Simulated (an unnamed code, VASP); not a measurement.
TiAl3: VASP beside the unnamed code

```xyz
12
Lattice="0.0000 -3.9483 0.0000 0.0000 0.0000 -3.9483 11.8450 -0.6582 0.6582" Properties=species:S:1:pos:R:3 pbc="T T T"
Ti    0.9871    0.0000   -3.9483
Ti    4.9354    0.0000   -3.9483
Ti    8.8838    0.0000   -3.9483
Al   10.8579   -1.9742    0.0000
Al    2.9613   -1.9742    0.0000
Al    6.9096   -1.9742    0.0000
Al   10.8579    0.0000   -1.9742
Al    2.9613    0.0000   -1.9742
Al    6.9096    0.0000   -1.9742
Al    8.8838   -1.9742   -1.9742
Al    0.9871   -1.9742   -1.9742
Al    4.9354   -1.9742   -1.9742
```

Alike in both runs: task single point; functional PBEsol; k mesh 12 × 12 × 4; occupations gaussian, width 0.15 eV; no spin polarisation.

|  | VASP | unnamed code |
| --- | --- | --- |
| version | VASP 6.6.1 | unnamed code |
| potentials or method | VASP PAW PBE potentials, release 64 (Ti_sv, Al) | scalar-relativistic, plane waves, PAW |
| plane-wave cutoff (eV) | 500 | 420 |
| valence electrons in the cell | 63 | 63 |

VASP gave:

```
gap on the k mesh at the Fermi level (eV)                     : none
pressure (GPa)                                                : 3.2
traceless stress, the component that is largest in VASP (GPa) : 3.66
rms of the force components (eV/Å)                            : 0.695
```

What did the unnamed code give for the same quantities?

gap on the k mesh at the Fermi level (eV): none; pressure (GPa): 3.1; traceless stress, the component that is largest in VASP (GPa): 3.65; rms of the force components (eV/Å): 0.693.

VASP's potentials were made for PBE, not for PBEsol. Atom by atom the forces differ by 0.002 eV/Å (rms over components). A gap of «none» marks a metal or a gap that the smearing closes. The functional is the same, so the differences come from potentials, cutoffs and numerics.

Time and hardware:

- unnamed code: 64 s of wall time on 2 threads of an Arm Neoverse V1, started by `dft run input.yaml --threads 2 --pin off --max-ram 5120MiB --backend cpu --events-out ev --progress --plain --runs-dir out`.

Each run was timed once on a shared host, so it is rough. A time includes anything else that the run computed. The unnamed code was a development build.
